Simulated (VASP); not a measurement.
# KBr (P6_3/mmc) in VASP: notebook

KBr is run at these levels: PBEsol; tasks: single point, relaxation of cell and atoms.

All numbers are computed with VASP 6.6.1; they aren't measurements. Logs are shortened: lines on timing, memory, paths and dates and some standing lists are left out, and cuts for length are marked.

**1. The cell of the first run**

Symmetry: P6_3/mmc, No. 194, hexagonal system. The conventional cell has a = 4.527 Å, b = 4.527 Å, c = 7.945 Å, α = 90.00°, β = 90.00°, γ = 120.00°. Within 4.3 Å of K (site symmetry -3m) lie 6 Br at 3.28 Å and 2 K at 3.97 Å. Within 4.3 Å of Br (site symmetry -6m2) lie 6 K at 3.28 Å.

**2. Single point, PBEsol**

INCAR

```
  PREC = Accurate
  ENCUT = 520
  EDIFF = 1E-6
  ISMEAR = -1
  SIGMA = 0.03
  LREAL = F
  LASPH = T
  NELM = 80
  ALGO = Normal
  ISIF = 2
  LWAVE = F
  LCHARG = F
  GGA = PS
  NBANDS = 24
```

KPOINTS

```
Automatic mesh
0
Gamma
  6 6 4
```

POSCAR

```
KBr
1.0
    4.5274057984      0.0000000000      0.0000000000
   -2.2637028992      3.9208484347      0.0000000000
    0.0000000000      0.0000000000      7.9445731628
K Br
2 2
Direct
    0.0000000000      0.0000000000      0.0000000000
    0.0000000000      0.0000000000      0.5000000000
    0.3333333333      0.6666666667      0.2500000000
    0.6666666667      0.3333333333      0.7500000000
```

Potentials or basis: VASP PAW PBE potentials, release 64 (K_sv, Br).

Command:

```bash
$ cat potpaw_PBE.64/K_sv/POTCAR potpaw_PBE.64/Br/POTCAR > POTCAR
$ mpirun -np 1 vasp_std > vasp.out
```

OUTCAR:

```text
PREC = Accurate
   ENCUT = 520
   EDIFF = 1E-6
   ISMEAR = -1
   LREAL = F
   LASPH = T
   NELM = 80
   ISIF = 2
   GGA = PS

 ion  position               nearest neighbor table
   1  0.000  0.000  0.000-   3 3.28   4 3.28   4 3.28   3 3.28   4 3.28   3 3.28
   2  0.000  0.000  0.500-   3 3.28   4 3.28   4 3.28   3 3.28   4 3.28   3 3.28
   3  0.333  0.667  0.250-   1 3.28   2 3.28   1 3.28   2 3.28   1 3.28   2 3.28
   4  0.667  0.333  0.750-   1 3.28   2 3.28   1 3.28   2 3.28   1 3.28   2 3.28

  LATTYP: Found a hexagonal cell.
 ALAT       =     4.5274057984
 C/A-ratio  =     1.7547738190

  Lattice vectors:

 A1 = (   4.5274057984,   0.0000000000,   0.0000000000)
 A2 = (  -2.2637028992,   3.9208484347,   0.0000000000)
 A3 = (   0.0000000000,   0.0000000000,   7.9445731628)

Analysis of symmetry for initial positions (statically):
=====================================================================
 Subroutine PRICEL returns:
 Original cell was already a primitive cell.

 Routine SETGRP: Setting up the symmetry group for a
 hexagonal supercell.

 Subroutine GETGRP returns: Found 24 space group operations
 (whereof 12 operations were pure point group operations)
 out of a pool of 24 trial point group operations.

The static configuration has the point symmetry D_3d.
 The point group associated with its full space group is D_6h.

Analysis of symmetry for dynamics (positions and initial velocities):
=====================================================================
 Subroutine PRICEL returns:
 Original cell was already a primitive cell.

 Routine SETGRP: Setting up the symmetry group for a
 hexagonal supercell.

 Subroutine GETGRP returns: Found 24 space group operations
 (whereof 12 operations were pure point group operations)
 out of a pool of 24 trial point group operations.

The dynamic configuration has the point symmetry D_3d.
 The point group associated with its full space group is D_6h.

 Subroutine INISYM returns: Found 24 space group operations
 (whereof 12 operations are pure point group operations),
 and found     1 'primitive' translations

----------------------------------------------------------------------------------------

                                     Primitive cell

  volume of cell :     141.0263

  direct lattice vectors                    reciprocal lattice vectors
[... 84 lines left out ...]
   LASPH  =      T    aspherical Exc in radial PAW
   ENCUT  =  520.0 eV  38.22 Ry    6.18 a.u.   8.42  8.42 14.77*2*pi/ulx,y,z
   NELM   =     80;   NELMIN=  2; NELMDL= -5     # of ELM steps
   EDIFF  = 0.1E-05   stopping-criterion for ELM
   LREAL  =      F    real-space projection
   EDIFFG = 0.1E-04   stopping-criterion for IOM
   NSW    =      0    number of steps for IOM
   IBRION =     -1    ionic relax: 0-MD 1-quasi-New 2-CG
   NFREE  =      0    steps in history (QN), initial steepest desc. (CG)
   ISIF   =      2    stress and relaxation
   ISYM   =      2    0-nonsym 1-usesym 2-fastsym
   POTIM  = 0.5000    time-step for ionic-motion
   TEBEG  =    0.0;   TEEND  =   0.0 temperature during run
   PSTRESS=    0.0 pullay stress
   NELECT =      32.0000    total number of electrons
   NUPDOWN=      -1.0000    fix difference up-down
   EMIN   =  10.00;   EMAX   =-10.00  energy-range for DOS
   EFERMI =   0.00;   METHOD = LEGACY
   ISMEAR =    -1;   SIGMA  =   0.03  broadening in eV -4-tet -1-fermi 0-gaus
   EFERMI_NEDOS =   21; number of points for ismear=-14 and -15
   IALGO  =     38    algorithm
   IMIX   =      4    mixing-type and parameters
     AMIX     =   0.40;   BMIX     =  1.00
     AMIX_MAG =   1.60;   BMIX_MAG =  1.00
  volume/ion in A,a.u.               =      35.26       237.92
  Fermi-wavevector in a.u.,A,eV,Ry     =   0.998523  1.886935 13.565668  0.997048
  Thomas-Fermi vector in A             =   2.130752
   LORBIT       =      0    0 simple, 1 ext, 2 COOP (PROOUT), +10 PAW based schemes
   GGA     = PS    functional components
   LHFCALC =     F    Hartree Fock is set to
   AEXX    =    0.0000 exact exchange contribution
   IVDW    =     0    specifies the selected vdW correction
   LEPSILON=     F    determine dielectric tensor
   LRPA    =     F    only Hartree local field effects (RPA)
 non-spin polarized calculation
  energy-cutoff  :      520.00
  volume of cell :      141.03
 maximum number of plane-waves:      3839
 NGX is ok and might be reduce to    36

 number of electron      32.0000001 magnetization

 Free energy of the ion-electron system (eV)
  ---------------------------------------------------
  ext. energy  EPLUGINS =         0.00000000
  ---------------------------------------------------
  free energy    TOTEN  =       -12.82184172 eV

  energy without entropy =      -12.82184172  energy(sigma->0) =      -12.82184172

 E-fermi :  -0.9488     XC(G=0):  -7.6198

 val. band max:       -1.6749320588   @ k =   0.0000   0.0000   0.0000
 cond. band min:       2.5881417574   @ k =   0.0000   0.0000   0.0000
 fundamental gap:      4.2630738162
 Fermi energy:        -0.9487601514

 k-point     1 :       0.0000    0.0000    0.0000
  band No.  band energies     occupation
      1     -29.4038      2.00000
      2     -29.3900      2.00000
      3     -14.2980      2.00000
      4     -14.0682      2.00000
      5     -12.9490      2.00000
      6     -12.9490      2.00000
[... 556 lines left out ...]
     23       7.3038      0.00000
     24       7.3241      0.00000

------------------------ aborting loop because EDIFF is reached ----------------------------------------

  FORCE on cell =-STRESS in cart. coord.  units (eV):
  Direction    XX          YY          ZZ          XY          YZ          ZX
  --------------------------------------------------------------------------------------
  -------------------------------------------------------------------------------------
  Total        0.0141603      0.0141603      0.0744284      0.0000000      0.0000000      0.0000000
  in kB        0.1608731      0.1608731      0.8455690      0.0000000      0.0000000      0.0000000
  external PRESSURE =       0.3891051 kB  Pullay stress =       0.0000000 kB

 VOLUME and BASIS-vectors are now :
 -----------------------------------------------------------------------------
  energy-cutoff  :      520.00
  volume of cell :      141.03
      direct lattice vectors                 reciprocal lattice vectors
     4.527405798  0.000000000  0.000000000     0.220877042  0.127523420  0.000000000
    -2.263702899  3.920848435  0.000000000     0.000000000  0.255046839  0.000000000
     0.000000000  0.000000000  7.944573163     0.000000000  0.000000000  0.125872086

 POSITION                                       TOTAL-FORCE (eV/Angst)
 -----------------------------------------------------------------------------------
      0.00000      0.00000      0.00000        -0.000000     -0.000000      0.000000
      0.00000      0.00000      3.97229        -0.000000     -0.000000      0.000000
     -0.00000      2.61390      1.98614        -0.000000      0.000000     -0.000000
      2.26370      1.30695      5.95843         0.000000     -0.000000     -0.000000
 -----------------------------------------------------------------------------------
    total drift:                               -0.000000      0.000000     -0.000000

  FREE ENERGIE OF THE ION-ELECTRON SYSTEM (eV)
  ---------------------------------------------------
  free  energy   TOTEN  =       -12.8218417170 eV

  energy  without entropy=      -12.8218417170  energy(sigma->0) =      -12.82184172
```

stdout:

```text
POSCAR found type information on POSCAR K Br
 POSCAR found :  2 types and       4 ions
 scaLAPACK will be used
 -----------------------------------------------------------------------------
|                                                                             |
|                                                                             |
|     You enforced a specific xc type in the INCAR file but a different       |
|     I HOPE YOU KNOW WHAT YOU ARE DOING!                                     |
|                                                                             |
 -----------------------------------------------------------------------------

 LDA part: xc-table for (Slater+PW92), standard interpolation
 POSCAR, INCAR and KPOINTS ok, starting setup
 FFT: planning ... GRIDC
 FFT: planning ... GRID_SOFT
 FFT: planning ... GRID
 WAVECAR not read
 entering main loop
```

Run time: 65 s. Hardware: 1 thread of Intel Xeon Platinum 8259CL at 2.50GHz (Skylake/Cascade Lake), shared host; peak memory 0.28 GiB.

Results:

| Quantity | Value |
| --- | --- |
| Free energy | -12.8218 eV |
| Pressure | 0.0 GPa |
| Band gap on the k mesh | 4.26 eV |

Caveat: the PAW data sets were made with another functional, which shifts forces and pressure a little.

**3. Relaxation of cell and atoms, PBEsol**

This run uses another cell than the first one, of 33.96 Å³/atom.

INCAR

```
SYSTEM = KBr
ALGO = Normal
EDIFF = 1E-7
EDIFFG = -0.01
ENCUT = 600
GGA = PS
IBRION = 2
ISIF = 3
ISMEAR = -1
LASPH = .TRUE.
LCHARG = .FALSE.
LREAL = .FALSE.
LWAVE = .FALSE.
NELM = 100
NSW = 100
PREC = Accurate
SIGMA = 0.03
```

KPOINTS

```
k-points
0
G
  6 6 4
  0 0 0
```

POSCAR

```
KBr
1.0
    4.5825253800      0.0000000000      0.0000000000
   -2.2912626900      3.9685833926      0.0000000000
    0.0000000000      0.0000000000      7.4695163694
K Br
2 2
Direct
    0.0000000000      0.0000000000      0.0000000000
    0.0000000000      0.0000000000      0.5000000000
    0.3333333333      0.6666666667      0.2500000000
    0.6666666667      0.3333333333      0.7500000000
```

Potentials or basis: VASP PAW PBE potentials, release 64 (K_sv, Br).

Command:

```bash
$ cat potpaw_PBE.64/K_sv/POTCAR potpaw_PBE.64/Br/POTCAR > POTCAR
$ mpirun -np 1 vasp_std > vasp.out
```

Run time: 8 min. Hardware: 1 thread of Intel Xeon Platinum 8259CL at 2.50GHz (Skylake/Cascade Lake), shared host; peak memory 0.35 GiB.

Results (log left out):

* Free energy: -12.8217 eV
* Relaxed volume: 35.36 Å³/atom
* Relaxed cell: a = 4.527 Å, b = 4.527 Å, c = 7.971 Å, α = 90.00°, β = 90.00°, γ = 120.00°
* Space group after relaxing (to 0.1 Å): P6_3/mmc (No. 194)
* Energy gained by relaxing: 11.2 meV/atom
* Ionic steps: 8
* Pressure after relaxing: 0.0 GPa
* Band gap on the k mesh: 4.25 eV

Step by step:
```
step  energy change (eV)  largest force (eV/Å)  pressure (GPa)  volume (Å³)
   1              0.0000                0.0000            0.75       135.84
   2             -0.0213                0.0000            0.34       138.98
   3             -0.0294                0.0000           -0.61       148.07
   4             -0.0349                0.0000           -0.29       144.61
   5             -0.0405                0.0000           -0.21       143.69
   6             -0.0448                0.0000           -0.07       142.04
   7             -0.0448                0.0000           -0.05       141.87
   8             -0.0449                0.0000           -0.01       141.45
```

Final structure:
```cif
data_structure
_symmetry_space_group_name_H-M 'P 1'
_symmetry_Int_Tables_number 1
_cell_length_a 4.5267
_cell_length_b 4.5267
_cell_length_c 7.9710
_cell_angle_alpha 90.000
_cell_angle_beta 90.000
_cell_angle_gamma 120.000
_cell_volume 141.45
loop_
_atom_site_label
_atom_site_type_symbol
_atom_site_fract_x
_atom_site_fract_y
_atom_site_fract_z
_atom_site_occupancy
K1 K 0.00000 0.00000 0.00000 1
K2 K 0.00000 0.00000 0.50000 1
Br1 Br 0.33333 0.66667 0.25000 1
Br2 Br 0.66667 0.33333 0.75000 1
```

Levels at points of the mesh, in eV from the valence-band top:
```csv
k point,band 14,band 15,band 16,band 17,band 18,band 19
"(0.00, 0.00, 0.00)",-0.18,0.00,0.00,4.25,6.46,6.53
"(0.50, 0.00, 0.00)",-0.57,-0.38,-0.28,5.94,6.76,6.87
"(0.00, 0.00, 0.50)",-0.15,-0.15,-0.15,5.48,5.48,7.18
"(0.50, 0.00, 0.50)",-0.50,-0.33,-0.33,6.58,6.58,6.73
```

Caveat: the PAW data sets were made with another functional, which shifts forces and pressure a little. A k mesh can miss the band edges.
